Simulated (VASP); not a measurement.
Mo2As:

```xyz
3
Lattice="1.7064 0.9852 5.1538 -1.7064 0.9852 5.1538 0.0000 -1.9704 5.1538" Properties=species:S:1:pos:R:3 pbc="T T T"
Mo    0.0000    0.0000   11.5961
Mo    0.0000    0.0000    3.8654
As    0.0000    0.0000    0.0000
```

```yaml
Program: VASP 6.6.1
Task: relaxation of cell and atoms
Functional: PBE
Potentials_or_basis: VASP PAW PBE potentials, release 64 (Mo_sv, As)
Cutoff: 600 eV
k_mesh: 6 × 6 × 6
Occupations: gaussian, width 0.1 eV
Spin: no spin polarisation
```

At the start: pressure 13.3 GPa; volume 17.33 Å³/atom.

Problem. Where does the relaxation end?

Solution. Over 24 steps the energy falls by 661.8 meV/atom and the volume is 16.04 Å³/atom (-7.4 %); space group R-3m (No. 166, to 0.1 Å) before and after.

The path:
| step | energy change (eV) | largest force (eV/Å) | pressure (GPa) | volume (Å³) |
| --- | --- | --- | --- | --- |
| 1 | 0.0000 | 3.5691 | 13.27 | 51.99 |
| 2 | 0.0927 | 0.2549 | -22.52 | 63.53 |
| 3 | -0.4450 | 1.6085 | -8.98 | 56.91 |
| 4 | -0.9377 | 0.9632 | -5.18 | 53.30 |
| 5 | -1.1219 | 0.9450 | 1.28 | 50.86 |
| 6 | -0.6857 | 2.4720 | 30.38 | 46.19 |
| 7 | -1.1337 | 0.9271 | 3.57 | 50.26 |
| 8 | -1.1621 | 1.0072 | 9.74 | 48.94 |
| 9 | -1.2616 | 1.3773 | 9.51 | 49.70 |
| 10 | -1.2876 | 0.5904 | 9.02 | 49.49 |
| 11 | -1.4240 | 0.0657 | -1.74 | 52.04 |
| 12 | -1.4299 | 0.0847 | -4.70 | 52.90 |
| 13 | -1.5292 | 0.0302 | -5.24 | 52.61 |
| 14 | -1.8096 | 0.3707 | -6.09 | 51.49 |
| 15 | -1.8810 | 0.1441 | -1.18 | 48.14 |
| 16 | -1.9298 | 0.3743 | -5.11 | 50.13 |
| 17 | -1.9395 | 0.3843 | -4.89 | 49.85 |
| 18 | -1.9385 | 0.5842 | 7.62 | 46.66 |
| 19 | -1.9686 | 0.5150 | 0.93 | 48.22 |
| 20 | -1.9844 | 0.1145 | 0.71 | 47.96 |
| 21 | -1.9848 | 0.0428 | 0.72 | 47.91 |
| 22 | -1.9846 | 0.0119 | -1.01 | 48.34 |
| 23 | -1.9853 | 0.0286 | -0.08 | 48.11 |
| 24 | -1.9855 | 0.0257 | -0.06 | 48.11 |

Final structure:
```
CELL_PARAMETERS angstrom
1.51539 0.87491 6.04838
-1.51539 0.87491 6.04838
0.00000 -1.74982 6.04838
ATOMIC_POSITIONS crystal
Mo 0.77694 0.77694 0.77694
Mo 0.22306 0.22306 0.22306
As 0.00000 0.00000 0.00000
```

Caveat: the k points lie up to 0.40 Å⁻¹ apart in the final cell, too coarse for converged energies and pressures of a metal.

Time and hardware: the PBE cell relaxation behind this (3 atoms in its input) took 35 min (wall time) on one MPI rank of Intel Xeon 8259CL. Command: `mpirun -np 1 vasp_std > vasp.out`. The host was shared, so the time is rough.
